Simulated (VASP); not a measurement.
Input of a VASP 6.6.1 run:

File POSCAR:

```
NaYTl2Cl6
1.0
    0.0000000000      5.2752451153      5.2752451153
    5.2752451153      0.0000000000      5.2752451153
    5.2752451153      5.2752451153      0.0000000000
Tl Y Cl Na
2 1 6 1
Direct
    0.2500000000      0.2500000000      0.2500000000
    0.7500000000      0.7500000000      0.7500000000
    0.0000000000      0.0000000000      0.0000000000
    0.7527537734      0.2472462266      0.2472462266
    0.2472462266      0.7527537734      0.2472462266
    0.2472462266      0.7527537734      0.7527537734
    0.7527537734      0.2472462266      0.7527537734
    0.2472462266      0.2472462266      0.7527537734
    0.7527537734      0.7527537734      0.2472462266
    0.5000000000      0.5000000000      0.5000000000
```

INCAR.step1

```
SYSTEM = NaYTl2Cl6
  PREC = Accurate
  ENCUT = 520
  ISMEAR = -1
  SIGMA = 0.1
  LREAL = .FALSE.
  LASPH = .TRUE.
  NELM = 60
  NBANDS = 54
  GGA = PE
  ALGO = Normal
  EDIFF = 1E-4
  LWAVE = .TRUE.
  LCHARG = .FALSE.
```

The input INCAR.step2:

```
SYSTEM = NaYTl2Cl6
  PREC = Accurate
  ENCUT = 520
  EDIFF = 1E-6
  ISMEAR = -1
  SIGMA = 0.1
  LREAL = .FALSE.
  LASPH = .TRUE.
  NELM = 60
  ALGO = Normal
  ISIF = 2
  LWAVE = .FALSE.
  LCHARG = .FALSE.
  METAGGA = R2SCAN
  LMIXTAU = .TRUE.
  NBANDS = 54
  ISTART = 1
```

Contents of KPOINTS:

```
regular mesh
0
G
  6 6 6
  0 0 0
```

Potentials or basis: VASP PAW PBE potentials, release 64 (Tl_d, Y_sv, Cl, Na_pv).

The run is started by

```bash
$ cat potpaw_PBE.64/Tl_d/POTCAR potpaw_PBE.64/Y_sv/POTCAR potpaw_PBE.64/Cl/POTCAR potpaw_PBE.64/Na_pv/POTCAR > POTCAR
$ cp INCAR.step1 INCAR
$ mpirun -np 1 vasp_std > vasp.out
$ cp INCAR.step2 INCAR
$ mpirun -np 1 vasp_std > vasp.out
```

Q: Estimate the largest force.

A: 0.007 eV/Å.

Q: Estimate the pressure.

A: -0.1 GPa.

Q: Estimate the band gap on the k mesh.

A: 4.54 eV.

Forces in eV/Å, atoms in the order of the input:
```
Tl   0.000  0.000  0.000
Tl   0.000  0.000  0.000
Y    0.000  0.000  0.000
Cl   0.007  0.000  0.000
Cl   0.000  0.007  0.000
Cl  -0.007  0.000  0.000
Cl   0.000 -0.007  0.000
Cl   0.000  0.000  0.007
Cl   0.000  0.000 -0.007
Na   0.000  0.000  0.000
```

Caveat: the PAW data sets were made with another functional, which shifts forces and pressure a little; spin-orbit coupling is left out, which moves the levels of the heavy elements. A k mesh can miss the band edges.

Run time: the r2SCAN single point behind this (10 atoms in its input) took 22 min on one MPI rank of Intel Xeon Platinum 8259CL (Skylake/Cascade Lake). The host was shared with other jobs.
